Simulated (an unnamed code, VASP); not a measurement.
## BP: VASP beside the unnamed code

The input INCAR:

```
SYSTEM = BP
PREC = Accurate
ENCUT = 450
EDIFF = 1E-7
ISMEAR = 0
SIGMA = 0.05
LREAL = .FALSE.
LASPH = .TRUE.
NELM = 120
ALGO = Normal
ISIF = 2
LWAVE = .FALSE.
LCHARG = .FALSE.
GGA = PS
IBRION = 2
NSW = 50
EDIFFG = -0.01
GGA_COMPAT = .FALSE.
NELMIN = 4
```

KPOINTS

```
Automatic mesh
0
G
  10 10 10
  0 0 0
```

POSCAR

```
BP
1.0
    0.0000000000      2.2599777129      2.2599777129
    2.2599777129      0.0000000000      2.2599777129
    2.2599777129      2.2599777129      0.0000000000
B P
1 1
Direct
    0.0000000000      0.0000000000      0.0000000000
    0.7500000000      0.7500000000      0.7500000000
```

Input for the unnamed code:

```yaml
crystal:
  lattice:
    - [0.0, 2.2599777129, 2.2599777129]
    - [2.2599777129, 0.0, 2.2599777129]
    - [2.2599777129, 2.2599777129, 0.0]
  atoms:
    - { symbol: B, position: [0.0, 0.0, 0.0] }
    - { symbol: P, position: [0.75, 0.75, 0.75] }
basis:
  ecutwfc: 520.0
kpoints:
  mp_grid: { grid: [10, 10, 10] }
hamiltonian:
  xc: pbesol
scf:
  occupations: { method: gaussian, width: 0.05 }
output:
  forces: true
  stress: true
  eigenvalues: true
relax:
  adjacent_minimum: "off"
  f_tol: 0.01
  max_steps: 30
```

Change from the starting cell: engineering shear strain xz +0.0000, normal strain along z +0.0000.

Alike in both runs: task relaxation of the atoms; functional PBEsol; k mesh 10 × 10 × 10; occupations gaussian, width 0.05 eV; no spin polarisation.

|  | VASP | unnamed code |
| --- | --- | --- |
| version | VASP 6.6.1 | unnamed code |
| potentials or method | VASP PAW PBE potentials, release 64 (B, P) | scalar-relativistic, plane waves, PAW |
| plane-wave cutoff (eV) | 450 | 520 |
| valence electrons in the cell | 8 | 8 |

|  | VASP | unnamed code | unnamed code less VASP |
| --- | --- | --- | --- |
| gap on the k mesh at the Fermi level, each at its own relaxed structure (eV) | 1.12 | 1.12 | +0.004 |

VASP's potentials were made for PBE, not for PBEsol. The unnamed code's warnings: stress scf threshold loose.

Noted on VASP's run: the relaxation stopped at its first step, so nothing moved.

Run times:

- unnamed code: 1.6 s of wall time on 1 thread of an Arm Neoverse V2, started by `dft run input.yaml --threads 1 --pin off --max-ram 2048MiB --backend cpu --events-out ev --progress --plain --runs-dir out`.

Each time is that of a single run on a host shared with other jobs, which can slow it. The unnamed code's time covers its whole relaxation. The unnamed code was a development build. These times show the scale of the cost.
